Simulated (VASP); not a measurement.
# In3Se (P-6m2) in VASP: a series of runs

Runs on In3Se. Level: PBE. Tasks: relaxation of cell and atoms, single point.

Everything below comes from runs of VASP 6.6.1. Logs are shortened: lines on timing, memory, paths and dates and some standing lists are left out, and cuts for length are marked.

**1. The cell of the first run**

It takes space group P-6m2 (No. 187, hexagonal). Conventional cell: a = 4.548 Å, b = 4.548 Å, c = 8.240 Å, α = 90.00°, β = 90.00°, γ = 120.00°. Within 3.3 Å of In (site symmetry 3m) lie 1 Se at 2.52 Å and 4 In at 3.08 to 3.21 Å. In (site symmetry -6m2) has 6 In at 3.08 Å within 4.0 Å. Within 3.3 Å of Se (site symmetry -6m2) lie 2 In at 2.52 Å.

The cell was generated, and may not be a known phase.

**2. Relaxation of cell and atoms, PBE**

INCAR reads:

```
PREC = Accurate
ENCUT = 600
EDIFF = 1E-6
ISMEAR = 0
SIGMA = 0.1
LREAL = F
LASPH = T
NELM = 100
ALGO = Normal
ISIF = 3
LWAVE = F
LCHARG = F
GGA = PE
IBRION = 2
NSW = 100
EDIFFG = -0.01
```

KPOINTS reads:

```
regular mesh
0
Gamma
  12 12 6
```

POSCAR reads:

```
In3Se
1.0
    4.5478274284      0.0000000000      0.0000000000
   -2.2739137142      3.9385340851      0.0000000000
    0.0000000000      0.0000000000      8.2400331101
In Se
3 1
Direct
    0.0000000000      0.0000000000      0.3053782976
    0.0000000000      0.0000000000      0.6946217024
    0.6666666667      0.3333333333      0.5000000000
    0.0000000000      0.0000000000      0.0000000000
```

Potentials or basis: VASP PAW PBE potentials, release 64 (In_d, Se).

The run is started by

```bash
> cat potpaw_PBE.64/In_d/POTCAR potpaw_PBE.64/Se/POTCAR > POTCAR
> mpirun -np 1 vasp_std > vasp.out
```

OUTCAR:

```text
PREC = Accurate
   ENCUT = 600
   EDIFF = 1E-6
   ISMEAR = 0
   LREAL = F
   LASPH = T
   NELM = 100
   ISIF = 3
   GGA = PE
   IBRION = 2
   NSW = 100
   EDIFFG = -0.01

 ion  position               nearest neighbor table
   1  0.000  0.000  0.305-   4 2.52   3 3.08   3 3.08   3 3.08   2 3.21
   2  0.000  0.000  0.695-   4 2.52   3 3.08   3 3.08   3 3.08   1 3.21
   3  0.667  0.333  0.500-   1 3.08   2 3.08   1 3.08   2 3.08   1 3.08   2 3.08
   4  0.000  0.000  0.000-   1 2.52   2 2.52

  LATTYP: Found a hexagonal cell.
 ALAT       =     4.5478274284
 C/A-ratio  =     1.8118614305

  Lattice vectors:

 A1 = (   4.5478274284,   0.0000000000,   0.0000000000)
 A2 = (  -2.2739137142,   3.9385340851,   0.0000000000)
 A3 = (   0.0000000000,   0.0000000000,   8.2400331101)

Analysis of symmetry for initial positions (statically):
=====================================================================
 Subroutine PRICEL returns:
 Original cell was already a primitive cell.

 Routine SETGRP: Setting up the symmetry group for a
 hexagonal supercell.

 Subroutine GETGRP returns: Found 12 space group operations
 (whereof 12 operations were pure point group operations)
 out of a pool of 24 trial point group operations.

The static configuration has the point symmetry D_3h.

Analysis of symmetry for dynamics (positions and initial velocities):
=====================================================================
 Subroutine PRICEL returns:
 Original cell was already a primitive cell.

 Routine SETGRP: Setting up the symmetry group for a
 hexagonal supercell.

 Subroutine GETGRP returns: Found 12 space group operations
 (whereof 12 operations were pure point group operations)
 out of a pool of 24 trial point group operations.

The dynamic configuration has the point symmetry D_3h.

 Subroutine INISYM returns: Found 12 space group operations
 (whereof 12 operations are pure point group operations),
 and found     1 'primitive' translations

----------------------------------------------------------------------------------------

                                     Primitive cell

  volume of cell :     147.5936

  direct lattice vectors                    reciprocal lattice vectors
     4.547827428  0.000000000  0.000000000     0.219885212  0.126950787  0.000000000
    -2.273913714  3.938534085  0.000000000     0.000000000  0.253901573  0.000000000
     0.000000000  0.000000000  8.240033110     0.000000000  0.000000000  0.121358736

  length of vectors
     4.547827428  4.547827428  8.240033110     0.253901573  0.253901573  0.121358736

  position of ions in fractional coordinates (direct lattice)
     0.000000000  0.000000000  0.305378298
     0.000000000  0.000000000  0.694621702
     0.666666667  0.333333333  0.500000000
     0.000000000  0.000000000  0.000000000

  ion indices of the primitive-cell ions
   primitive index   ion index
                 1           1
                 2           2
                 3           3
                 4           4

----------------------------------------------------------------------------------------

 KPOINTS: regular mesh

Automatic generation of k-mesh.
 Grid dimensions read from file:
 generate k-points for:   12   12    6

 Generating k-lattice:

  Cartesian coordinates                     Fractional coordinates (reciprocal lattice)
     0.018323768  0.010579232  0.000000000     0.083333333  0.000000000  0.000000000
     0.000000000  0.021158464  0.000000000     0.000000000  0.083333333  0.000000000
     0.000000000  0.000000000  0.020226456     0.000000000  0.000000000  0.166666667

  Length of vectors
     0.021158464  0.021158464  0.020226456

  Shift w.r.t. Gamma in fractional coordinates (k-lattice)
     0.000000000  0.000000000  0.000000000

 Subroutine IBZKPT returns following result:
 ===========================================

 Found     76 irreducible k-points:

 Following reciprocal coordinates:
            Coordinates               Weight
  0.000000  0.000000  0.000000      1.000000
  0.083333  0.000000  0.000000      6.000000
  0.166667  0.000000  0.000000      6.000000
  0.250000  0.000000  0.000000      6.000000
  0.333333  0.000000  0.000000      6.000000
  0.416667  0.000000  0.000000      6.000000
[... 16 lines left out ...]
  0.250000  0.000000  0.166667     12.000000
  0.333333  0.000000  0.166667     12.000000
 [... further k-points ...]
   k-points           NKPTS =     76   k-points in BZ     NKDIM =     76   number of bands    NBANDS=     27
   number of dos      NEDOS =    301   number of ions     NIONS =      4
   total plane-waves  NPLWV =  90720
   dimension x,y,z NGX =    36 NGY =   36 NGZ =   70
   dimension x,y,z NGXF=    72 NGYF=   72 NGZF=  140
   ions per type =               3   1
   NGX,Y,Z   is equivalent  to a cutoff of  13.16, 13.16, 14.12 a.u.
   NGXF,Y,Z  is equivalent  to a cutoff of  26.32, 26.32, 28.25 a.u.
 SYSTEM =  unknown system
   PREC   = accura    normal or accurate (medium, high low for compatibility)
   ISTART =      0    job   : 0-new  1-cont  2-samecut
   ICHARG =      2    charge: 1-file 2-atom 10-const
   ISPIN  =      1    spin polarized calculation?
   LNONCOLLINEAR =      F non collinear calculations
   LSORBIT =      F    spin-orbit coupling
   LASPH  =      T    aspherical Exc in radial PAW
   ENCUT  =  600.0 eV  44.10 Ry    6.64 a.u.   9.08  9.08 16.46*2*pi/ulx,y,z
   NELM   =    100;   NELMIN=  2; NELMDL= -5     # of ELM steps
   EDIFF  = 0.1E-05   stopping-criterion for ELM
   LREAL  =      F    real-space projection
   EDIFFG = -.1E-01   stopping-criterion for IOM
   NSW    =    100    number of steps for IOM
   IBRION =      2    ionic relax: 0-MD 1-quasi-New 2-CG
   NFREE  =      1    steps in history (QN), initial steepest desc. (CG)
   ISIF   =      3    stress and relaxation
   ISYM   =      2    0-nonsym 1-usesym 2-fastsym
   POTIM  = 0.5000    time-step for ionic-motion
   TEBEG  =    0.0;   TEEND  =   0.0 temperature during run
   PSTRESS=    0.0 pullay stress
   NELECT =      45.0000    total number of electrons
   NUPDOWN=      -1.0000    fix difference up-down
   EMIN   =  10.00;   EMAX   =-10.00  energy-range for DOS
   EFERMI =   0.00;   METHOD = LEGACY
   ISMEAR =     0;   SIGMA  =   0.10  broadening in eV -4-tet -1-fermi 0-gaus
   EFERMI_NEDOS =   21; number of points for ismear=-14 and -15
   IALGO  =     38    algorithm
   IMIX   =      4    mixing-type and parameters
     AMIX     =   0.40;   BMIX     =  1.00
     AMIX_MAG =   1.60;   BMIX_MAG =  1.00
  volume/ion in A,a.u.               =      36.90       249.00
  Fermi-wavevector in a.u.,A,eV,Ry     =   1.101852  2.082198 16.518523  1.214077
  Thomas-Fermi vector in A             =   2.238285
   LORBIT       =      0    0 simple, 1 ext, 2 COOP (PROOUT), +10 PAW based schemes
   GGA     = PE    functional components
   LHFCALC =     F    Hartree Fock is set to
   AEXX    =    0.0000 exact exchange contribution
   IVDW    =     0    specifies the selected vdW correction
   LEPSILON=     F    determine dielectric tensor
   LRPA    =     F    only Hartree local field effects (RPA)
 conjugate gradient relaxation of ions
 non-spin polarized calculation
 Gauss-broadening in eV      SIGMA  =   0.10
  energy-cutoff  :      600.00
  volume of cell :      147.59
 maximum number of plane-waves:      4956
   NGX = 19   NGY = 19   NGZ = 33

--------------------------------------- Ionic step        1  -------------------------------------------

 number of electron      44.9999988 magnetization

 Free energy of the ion-electron system (eV)
  ---------------------------------------------------
  ext. energy  EPLUGINS =         0.00000000
  ---------------------------------------------------
  free energy    TOTEN  =       -10.53998143 eV

  energy without entropy =      -10.53286163  energy(sigma->0) =      -10.53642153

------------------------ aborting loop because EDIFF is reached ----------------------------------------

  FORCE on cell =-STRESS in cart. coord.  units (eV):
  Direction    XX          YY          ZZ          XY          YZ          ZX
  --------------------------------------------------------------------------------------
  -------------------------------------------------------------------------------------
  Total        0.1132920      0.1132920      1.8655575     -0.0000000     -0.0000000     -0.0000000
  in kB        1.2298222      1.2298222     20.2512429     -0.0000000     -0.0000000     -0.0000000
  external PRESSURE =       7.5702958 kB  Pullay stress =       0.0000000 kB
[... 95 lines left out ...]
  FREE ENERGIE OF THE ION-ELECTRON SYSTEM (eV)
  ---------------------------------------------------
  free  energy   TOTEN  =       -10.5553133052 eV

  energy  without entropy=      -10.5481937140  energy(sigma->0) =      -10.55175351

[... ionic steps 4 to 29 ...]

--------------------------------------- Ionic step       30  -------------------------------------------

 number of electron      45.0000005 magnetization

------------------------ aborting loop because EDIFF is reached ----------------------------------------

  FORCE on cell =-STRESS in cart. coord.  units (eV):
  Direction    XX          YY          ZZ          XY          YZ          ZX
  --------------------------------------------------------------------------------------
  -------------------------------------------------------------------------------------
  Total        0.0032369      0.0032369      0.0286552      0.0000000      0.0000000      0.0000000
  in kB        0.0368659      0.0368659      0.3263662      0.0000000      0.0000000      0.0000000
  external PRESSURE =       0.1333660 kB  Pullay stress =       0.0000000 kB
[... 61 lines left out ...]
  energy  without entropy=      -10.5853900922  energy(sigma->0) =      -10.59203659

--------------------------------------- Ionic step       32  -------------------------------------------

 number of electron      45.0000003 magnetization

 Free energy of the ion-electron system (eV)
  ---------------------------------------------------
  ext. energy  EPLUGINS =         0.00000000
  ---------------------------------------------------
  free energy    TOTEN  =       -10.59872503 eV

  energy without entropy =      -10.58551017  energy(sigma->0) =      -10.59211760

 E-fermi :   3.2337     XC(G=0):  -8.4274

 val. band max:        3.2143047230   @ k =   0.3333   0.0833   0.1667
 cond. band min:       3.2348661187   @ k =   0.3333   0.1667   0.1667
 fundamental gap:      0.0205613957
 Fermi energy:         3.2337184108

 k-point     1 :       0.0000    0.0000    0.0000
  band No.  band energies     occupation
      1     -11.4996      2.00000
      2     -11.4408      2.00000
      3     -11.4408      2.00000
      4     -11.3976      2.00000
      5     -11.3976      2.00000
      6     -11.2423      2.00000
[... 709 lines left out ...]
     26       6.4931      0.00000
     27       6.8750      0.00000

 [... further k-points ...]

------------------------ aborting loop because EDIFF is reached ----------------------------------------

  FORCE on cell =-STRESS in cart. coord.  units (eV):
  Direction    XX          YY          ZZ          XY          YZ          ZX
  --------------------------------------------------------------------------------------
  -------------------------------------------------------------------------------------
  Total        0.0170496      0.0170496      0.0346009      0.0000000     -0.0000000      0.0000000
  in kB        0.1942715      0.1942715      0.3942600      0.0000000     -0.0000000      0.0000000
  external PRESSURE =       0.2609344 kB  Pullay stress =       0.0000000 kB
[... 19 lines left out ...]
  FREE ENERGIE OF THE ION-ELECTRON SYSTEM (eV)
  ---------------------------------------------------
  free  energy   TOTEN  =       -10.5987250347 eV

  energy  without entropy=      -10.5855101734  energy(sigma->0) =      -10.59211760

 reached required accuracy - stopping structural energy minimisation
```

Wall time 40 min (1 thread of Intel Xeon 6975P-C (Granite Rapids), shared host); peak memory 0.56 GiB.

Results:

* Free energy: -10.5987 eV
* Relaxed volume: 35.15 Å³/atom
* Relaxed cell: a = 4.264 Å, b = 4.264 Å, c = 8.932 Å, α = 90.00°, β = 90.00°, γ = 120.00°
* Space group after relaxing (to 0.1 Å): P-6m2 (No. 187)
* Energy gained by relaxing: 14.7 meV/atom
* Ionic steps: 32
* Pressure after relaxing: 0.0 GPa
* Largest force after relaxing: 0.008 eV/Å
* Band gap on the k mesh: zero (an odd number of electrons rules out a gap without spin polarisation)

Forces on the atoms (eV/Å):
```
In   0.000  0.000  0.008
In   0.000  0.000 -0.008
In   0.000  0.000  0.000
Se   0.000  0.000  0.000
```

Step by step:
| step | energy change (eV) | largest force (eV/Å) | pressure (GPa) | volume (Å³) |
| --- | --- | --- | --- | --- |
| 1 | 0.0000 | 0.0711 | 0.76 | 147.59 |
| 2 | -0.0134 | 0.3692 | -0.30 | 151.33 |
| 3 | -0.0153 | 0.2984 | -0.04 | 150.32 |
| 4 | -0.0223 | 0.2098 | -0.11 | 150.84 |
| 5 | -0.0292 | 0.0415 | -0.19 | 151.87 |
| 6 | -0.0295 | 0.0044 | -0.20 | 152.16 |
| 7 | -0.0331 | 0.0156 | -0.19 | 150.91 |
| 8 | -0.0382 | 0.0792 | -0.15 | 148.09 |
| 9 | -0.0424 | 0.2278 | 0.07 | 142.41 |
| 10 | -0.0440 | 0.2032 | 0.13 | 141.77 |
| 11 | -0.0475 | 0.1264 | 0.34 | 139.83 |
| 12 | -0.0440 | 0.0944 | 0.91 | 135.98 |
| 13 | -0.0485 | 0.0733 | 0.49 | 138.76 |
| 14 | -0.0516 | 0.0555 | 0.40 | 138.61 |
| 15 | -0.0564 | 0.0299 | 0.34 | 138.10 |
| 16 | -0.0565 | 0.0476 | 0.31 | 138.02 |
| 17 | -0.0578 | 0.0223 | 0.14 | 138.94 |
| 18 | -0.0574 | 0.0772 | -0.05 | 139.71 |
| 19 | -0.0578 | 0.0406 | 0.01 | 139.21 |
| 20 | -0.0578 | 0.0325 | 0.05 | 139.12 |
| 21 | -0.0581 | 0.0262 | 0.05 | 139.41 |
| 22 | -0.0586 | 0.0040 | -0.02 | 140.27 |
| 23 | -0.0586 | 0.0026 | -0.02 | 140.49 |
| 24 | -0.0586 | 0.0143 | -0.05 | 140.91 |
| 25 | -0.0586 | 0.0057 | -0.02 | 140.66 |
| 26 | -0.0586 | 0.0090 | -0.02 | 140.71 |
| 27 | -0.0586 | 0.0121 | -0.03 | 140.81 |
| 28 | -0.0586 | 0.0083 | -0.03 | 140.76 |
| 29 | -0.0587 | 0.0229 | 0.01 | 140.65 |
| 30 | -0.0587 | 0.0220 | 0.01 | 140.67 |
| 31 | -0.0587 | 0.0171 | 0.02 | 140.66 |
| 32 | -0.0587 | 0.0079 | 0.03 | 140.61 |

Final structure:
```
In Se
1.0
     4.26361    0.00000    0.00000
    -2.13180    3.69239    0.00000
     0.00000    0.00000    8.93163
In Se
3 1
Direct
  0.00000 0.00000 0.28259
  0.00000 0.00000 0.71741
  0.66667 0.33333 0.50000
  0.00000 0.00000 0.00000
```

Caveat: spin-orbit coupling is left out, which moves the levels of the heavy elements.

(Continued in part 2 of 2.)

The gap in the log of VASP goes by the Fermi energy; the results here count the filled bands.